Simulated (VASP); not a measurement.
# Mg2C3 (C2/m) in VASP: single point with PBE

Aim: the single point of Mg2C3 with PBE.

Everything below comes from runs of VASP 6.6.1. Logs are shortened: lines on timing, memory, paths and dates and some standing lists are left out, and cuts for length are marked.

### Step 1. The cell of the first run

Symmetry: C2/m, No. 12, monoclinic system. The conventional cell has a = 4.829 Å, b = 4.700 Å, c = 5.014 Å, α = 90.00°, β = 104.32°, γ = 90.00°. Mg (site symmetry m) has 11 C at 2.24 to 3.45 Å and 9 Mg at 3.03 to 3.37 Å within 3.5 Å. C (site symmetry m) has 1 C at 1.33 Å within 1.8 Å. Within 1.8 Å of C (site symmetry 2/m) lie 2 C at 1.33 Å.

### Step 2. Single point, PBE

Contents of INCAR:

```
  ALGO = Normal
  EDIFF = 1E-6
  ENCUT = 600
  GGA = PE
  GGA_COMPAT = False
  ISIF = 2
  ISMEAR = 0
  LASPH = True
  LCHARG = False
  LREAL = False
  LWAVE = False
  NBANDS = 16
  NELM = 120
  PREC = Accurate
  SIGMA = 0.1
```

Contents of KPOINTS:

```
k-points
0
Gamma
  6 6 4
```

Contents of POSCAR:

```
Mg2C3
1.0
    2.4144000879     -2.3499950205     -0.0033046341
    2.4144000879      2.3499950205     -0.0033046341
   -1.2331280427      0.0000000000      4.8601551807
Mg C
2 3
Direct
    0.1904403160      0.1904403160      0.8013009975
    0.8095596840      0.8095596840      0.1986990025
    0.6988819968      0.6988819968      0.7369563361
    0.3011180032      0.3011180032      0.2630436639
    0.5000000000      0.5000000000      0.5000000000
```

Potentials or basis: VASP PAW PBE potentials, release 64 (Mg, C).

The run is started by

```sh
$ cat potpaw_PBE.64/Mg/POTCAR potpaw_PBE.64/C/POTCAR > POTCAR
$ mpirun -np 1 vasp_std > vasp.out
```

OUTCAR:

```text
EDIFF = 1E-6
   ENCUT = 600
   GGA = PE
   ISIF = 2
   ISMEAR = 0
   LASPH = True
   LREAL = False
   NELM = 120
   PREC = Accurate

 ion  position               nearest neighbor table
   1  0.190  0.190  0.801-   4 2.24   3 2.32   5 2.37   3 2.37   3 2.37   3 2.55   5 2.82   5 2.82
                             2 3.03   2 3.04   2 3.04   2 3.12   2 3.16
   2  0.810  0.810  0.199-   3 2.24   4 2.32   5 2.37   4 2.37   4 2.37   4 2.55   5 2.82   5 2.82
                             1 3.03   1 3.04   1 3.04   1 3.12   1 3.16
   3  0.699  0.699  0.737-   5 1.33   2 2.24   1 2.32   1 2.37   1 2.37   1 2.55
   4  0.301  0.301  0.263-   5 1.33   1 2.24   2 2.32   2 2.37   2 2.37   2 2.55
   5  0.500  0.500  0.500-   3 1.33   4 1.33   1 2.37   2 2.37   1 2.82   1 2.82   2 2.82   2 2.82

  LATTYP: Found a base centered monoclinic cell.
 ALAT       =     4.8288046989
 B/A-ratio  =     0.9733236969
 C/A-ratio  =     1.0383835342
 COS(beta)  =    -0.2472560149

  Lattice vectors:

 A1 = (   2.4144000879,  -2.3499950205,  -0.0033046341)
 A2 = (   2.4144000879,   2.3499950205,  -0.0033046341)
 A3 = (  -1.2331280427,   0.0000000000,   4.8601551807)

Analysis of symmetry for initial positions (statically):
=====================================================================
 Subroutine PRICEL returns:
 Original cell was already a primitive cell.

 Routine SETGRP: Setting up the symmetry group for a
 base centered monoclinic supercell.

 Subroutine GETGRP returns: Found  4 space group operations
 (whereof  4 operations were pure point group operations)
 out of a pool of  4 trial point group operations.

The static configuration has the point symmetry C_2h.

Analysis of symmetry for dynamics (positions and initial velocities):
=====================================================================
 Subroutine PRICEL returns:
 Original cell was already a primitive cell.

 Routine SETGRP: Setting up the symmetry group for a
 base centered monoclinic supercell.

 Subroutine GETGRP returns: Found  4 space group operations
 (whereof  4 operations were pure point group operations)
 out of a pool of  4 trial point group operations.

The dynamic configuration has the point symmetry C_2h.

 Subroutine INISYM returns: Found  4 space group operations
 (whereof  4 operations are pure point group operations),
 and found     1 'primitive' translations

----------------------------------------------------------------------------------------

                                     Primitive cell

  volume of cell :      55.1322

  direct lattice vectors                    reciprocal lattice vectors
     2.414400088 -2.349995021 -0.003304634     0.207162723 -0.212766408  0.052561730
     2.414400088  2.349995021 -0.003304634     0.207162723  0.212766408  0.052561730
    -1.233128043  0.000000000  4.860155181     0.000281718  0.000000000  0.205826225

  length of vectors
     3.369245509  3.369245509  5.014151289     0.301576978  0.301576978  0.205826418

  position of ions in fractional coordinates (direct lattice)
     0.190440316  0.190440316  0.801300998
     0.809559684  0.809559684  0.198699002
     0.698881997  0.698881997  0.736956336
     0.301118003  0.301118003  0.263043664
     0.500000000  0.500000000  0.500000000

  ion indices of the primitive-cell ions
   primitive index   ion index
                 1           1
                 2           2
                 3           3
                 4           4
                 5           5

----------------------------------------------------------------------------------------

 KPOINTS: k-points

Automatic generation of k-mesh.
 Grid dimensions read from file:
 generate k-points for:    6    6    4

 Generating k-lattice:

  Cartesian coordinates                     Fractional coordinates (reciprocal lattice)
     0.034527121 -0.035461068  0.008760288     0.166666667  0.000000000 -0.000000000
     0.034527121  0.035461068  0.008760288     0.000000000  0.166666667 -0.000000000
     0.000070430  0.000000000  0.051456556     0.000000000  0.000000000  0.250000000

  Length of vectors
     0.050262830  0.050262830  0.051456604

  Shift w.r.t. Gamma in fractional coordinates (k-lattice)
     0.000000000  0.000000000  0.000000000

 Subroutine IBZKPT returns following result:
 ===========================================

 Found     47 irreducible k-points:

 Following reciprocal coordinates:
            Coordinates               Weight
  0.000000  0.000000  0.000000      1.000000
  0.166667  0.000000 -0.000000      4.000000
  0.333333  0.000000  0.000000      4.000000
  0.500000  0.000000  0.000000      2.000000
  0.166667  0.166667 -0.000000      2.000000
  0.333333  0.166667  0.000000      4.000000
[... 16 lines left out ...]
 -0.333333  0.166667  0.250000      4.000000
 -0.166667  0.166667  0.250000      4.000000
 [... further k-points ...]
   k-points           NKPTS =     47   k-points in BZ     NKDIM =     47   number of bands    NBANDS=     16
   number of dos      NEDOS =    301   number of ions     NIONS =      5
   total plane-waves  NPLWV =  31360
   dimension x,y,z NGX =    28 NGY =   28 NGZ =   40
   dimension x,y,z NGXF=    56 NGYF=   56 NGZF=   80
   ions per type =               2   3
   NGX,Y,Z   is equivalent  to a cutoff of  13.82, 13.82, 13.26 a.u.
   NGXF,Y,Z  is equivalent  to a cutoff of  27.63, 27.63, 26.52 a.u.
 SYSTEM =  unknown system
   PREC   = accura    normal or accurate (medium, high low for compatibility)
   ISTART =      0    job   : 0-new  1-cont  2-samecut
   ICHARG =      2    charge: 1-file 2-atom 10-const
   ISPIN  =      1    spin polarized calculation?
   LNONCOLLINEAR =      F non collinear calculations
   LSORBIT =      F    spin-orbit coupling
   LASPH  =      T    aspherical Exc in radial PAW
   ENCUT  =  600.0 eV  44.10 Ry    6.64 a.u.   6.73  6.73 10.01*2*pi/ulx,y,z
   NELM   =    120;   NELMIN=  2; NELMDL= -5     # of ELM steps
   EDIFF  = 0.1E-05   stopping-criterion for ELM
   LREAL  =      F    real-space projection
   EDIFFG = 0.1E-04   stopping-criterion for IOM
   NSW    =      0    number of steps for IOM
   IBRION =     -1    ionic relax: 0-MD 1-quasi-New 2-CG
   NFREE  =      0    steps in history (QN), initial steepest desc. (CG)
   ISIF   =      2    stress and relaxation
   ISYM   =      2    0-nonsym 1-usesym 2-fastsym
   POTIM  = 0.5000    time-step for ionic-motion
   TEBEG  =    0.0;   TEEND  =   0.0 temperature during run
   PSTRESS=    0.0 pullay stress
   NELECT =      16.0000    total number of electrons
   NUPDOWN=      -1.0000    fix difference up-down
   EMIN   =  10.00;   EMAX   =-10.00  energy-range for DOS
   EFERMI =   0.00;   METHOD = LEGACY
   ISMEAR =     0;   SIGMA  =   0.10  broadening in eV -4-tet -1-fermi 0-gaus
   EFERMI_NEDOS =   21; number of points for ismear=-14 and -15
   IALGO  =     38    algorithm
   IMIX   =      4    mixing-type and parameters
     AMIX     =   0.40;   BMIX     =  1.00
     AMIX_MAG =   1.60;   BMIX_MAG =  1.00
  volume/ion in A,a.u.               =      11.03        74.41
  Fermi-wavevector in a.u.,A,eV,Ry     =   1.083876  2.048229 15.983955  1.174788
  Thomas-Fermi vector in A             =   2.219953
   LORBIT       =      0    0 simple, 1 ext, 2 COOP (PROOUT), +10 PAW based schemes
   GGA     = PE    functional components
   LHFCALC =     F    Hartree Fock is set to
   AEXX    =    0.0000 exact exchange contribution
   IVDW    =     0    specifies the selected vdW correction
   LEPSILON=     F    determine dielectric tensor
   LRPA    =     F    only Hartree local field effects (RPA)
 non-spin polarized calculation
 Gauss-broadening in eV      SIGMA  =   0.10
  energy-cutoff  :      600.00
  volume of cell :       55.13
 maximum number of plane-waves:      1859
   NGX = 13   NGY = 13   NGZ = 21

 number of electron      15.9999998 magnetization

 Free energy of the ion-electron system (eV)
  ---------------------------------------------------
  ext. energy  EPLUGINS =         0.00000000
  ---------------------------------------------------
  free energy    TOTEN  =       -29.62816389 eV

  energy without entropy =      -29.62816389  energy(sigma->0) =      -29.62816389

 E-fermi :   5.0864     XC(G=0): -10.3631

 val. band max:        4.5844831807   @ k =   0.0000   0.0000   0.5000
 cond. band min:       6.2902258152   @ k =   0.5000   0.5000   0.0000
 fundamental gap:      1.7057426345
 Fermi energy:         5.0864261942

 k-point     1 :       0.0000    0.0000    0.0000
  band No.  band energies     occupation
      1     -11.4299      2.00000
      2      -7.4984      2.00000
      3      -2.8619      2.00000
      4       0.4628      2.00000
      5       1.2039      2.00000
      6       1.5823      2.00000
[... 8 lines left out ...]
     15      13.6398      0.00000
     16      14.8320      0.00000

 k-point     2 :       0.1667    0.0000   -0.0000
  band No.  band energies     occupation
      1     -11.2890      2.00000
      2      -7.4812      2.00000
      3      -2.6448      2.00000
      4      -0.1513      2.00000
      5       0.8568      2.00000
      6       1.4236      2.00000
[... 8 lines left out ...]
     15      13.1798      0.00000
     16      14.9990      0.00000

 k-point     3 :       0.3333    0.0000    0.0000
  band No.  band energies     occupation
      1     -10.9707      2.00000
      2      -7.4798      2.00000
      3      -2.2951      2.00000
      4      -1.0116      2.00000
      5       0.4631      2.00000
      6       1.3295      2.00000
[... 8 lines left out ...]
     15      13.3773      0.00000
     16      14.9438      0.00000

 k-point     4 :       0.5000    0.0000    0.0000
  band No.  band energies     occupation
      1     -10.7868      2.00000
      2      -7.5058      2.00000
      3      -2.3954      2.00000
      4      -0.6158      2.00000
      5      -0.1839      2.00000
      6       1.3673      2.00000
[... 8 lines left out ...]
     15      13.6346      0.00000
     16      14.2844      0.00000

 k-point     5 :       0.1667    0.1667   -0.0000
  band No.  band energies     occupation
      1     -11.1519      2.00000
      2      -7.4937      2.00000
      3      -2.2589      2.00000
      4      -0.3038      2.00000
      5       0.1921      2.00000
      6       0.8993      2.00000
[... 8 lines left out ...]
     15      13.4158      0.00000
     16      15.0451      0.00000

 k-point     6 :       0.3333    0.1667    0.0000
  band No.  band energies     occupation
      1     -10.8480      2.00000
      2      -7.4773      2.00000
      3      -1.8635      2.00000
      4      -0.9241      2.00000
      5      -0.0910      2.00000
      6       0.5129      2.00000
[... 8 lines left out ...]
     15      13.9352      0.00000
     16      15.2172      0.00000
[... 267 lines left out ...]
 k-point    21 :       0.3333    0.1667    0.2500
  band No.  band energies     occupation
      1     -10.7895      2.00000
      2      -7.6066      2.00000
      3      -1.7520      2.00000
      4      -1.2338      2.00000
      5       0.0913      2.00000
      6       0.2748      2.00000
[... 8 lines left out ...]
     15      13.7297      0.00000
     16      14.9819      0.00000

 k-point    22 :       0.5000    0.1667    0.2500
  band No.  band energies     occupation
      1     -10.6535      2.00000
      2      -7.4498      2.00000
      3      -2.3960      2.00000
      4      -1.3321      2.00000
      5       0.3689      2.00000
      6       0.6028      2.00000
[... 8 lines left out ...]
     15      13.9075      0.00000
     16      15.5549      0.00000

 k-point    23 :      -0.3333    0.1667    0.2500
  band No.  band energies     occupation
      1     -10.8259      2.00000
      2      -7.4341      2.00000
      3      -2.4849      2.00000
      4      -0.8864      2.00000
      5       0.1476      2.00000
      6       0.9782      2.00000
[... 8 lines left out ...]
     15      14.7192      0.00000
     16      15.2162      0.00000

 k-point    24 :      -0.1667    0.1667    0.2500
  band No.  band energies     occupation
      1     -11.0971      2.00000
      2      -7.6099      2.00000
      3      -2.2227      2.00000
      4      -0.3028      2.00000
      5       0.1976      2.00000
      6       0.8580      2.00000
[... 8 lines left out ...]
     15      13.7598      0.00000
     16      14.9621      0.00000

 [... further k-points ...]

------------------------ aborting loop because EDIFF is reached ----------------------------------------

  FORCE on cell =-STRESS in cart. coord.  units (eV):
  Direction    XX          YY          ZZ          XY          YZ          ZX
  --------------------------------------------------------------------------------------
  -------------------------------------------------------------------------------------
  Total       -0.1386153     -0.1868340      0.0502377      0.0000000      0.0000000      0.0665314
  in kB       -4.0282500     -5.4295142      1.4599400      0.0000000      0.0000000      1.9334443
  external PRESSURE =      -2.6659414 kB  Pullay stress =       0.0000000 kB

 VOLUME and BASIS-vectors are now :
 -----------------------------------------------------------------------------
  energy-cutoff  :      600.00
  volume of cell :       55.13
      direct lattice vectors                 reciprocal lattice vectors
     2.414400088 -2.349995021 -0.003304634     0.207162723 -0.212766408  0.052561730
     2.414400088  2.349995021 -0.003304634     0.207162723  0.212766408  0.052561730
    -1.233128043  0.000000000  4.860155181     0.000281718  0.000000000  0.205826225

 POSITION                                       TOTAL-FORCE (eV/Angst)
 -----------------------------------------------------------------------------------
     -0.06851      0.00000      3.89319        -0.001114      0.000000      0.017515
      3.66418      0.00000      0.96036         0.001114      0.000000     -0.017515
      2.46600      0.00000      3.57710         0.028174      0.000000      0.070059
      1.12967      0.00000      1.27644        -0.028174      0.000000     -0.070059
      1.79784      0.00000      2.42677         0.000000     -0.000000      0.000000
 -----------------------------------------------------------------------------------
    total drift:                               -0.000000      0.000000      0.000000

  FREE ENERGIE OF THE ION-ELECTRON SYSTEM (eV)
  ---------------------------------------------------
  free  energy   TOTEN  =       -29.6281638906 eV

  energy  without entropy=      -29.6281638906  energy(sigma->0) =      -29.62816389
```

Run time: 30 s. Hardware: 1 thread of Intel Xeon (Emerald Rapids), shared host; peak memory 0.2 GiB.

Results:

| Property | Result |
| --- | --- |
| Free energy | -29.6282 eV |
| Pressure | -0.3 GPa |
| Largest force | 0.076 eV/Å |
| Band gap on the k mesh | 1.71 eV (least direct gap 2.36 eV) |

Forces on the atoms (eV/Å):
```
Mg  -0.001  0.000  0.018
Mg   0.001  0.000 -0.018
C    0.028  0.000  0.070
C   -0.028  0.000 -0.070
C    0.000  0.000  0.000
```
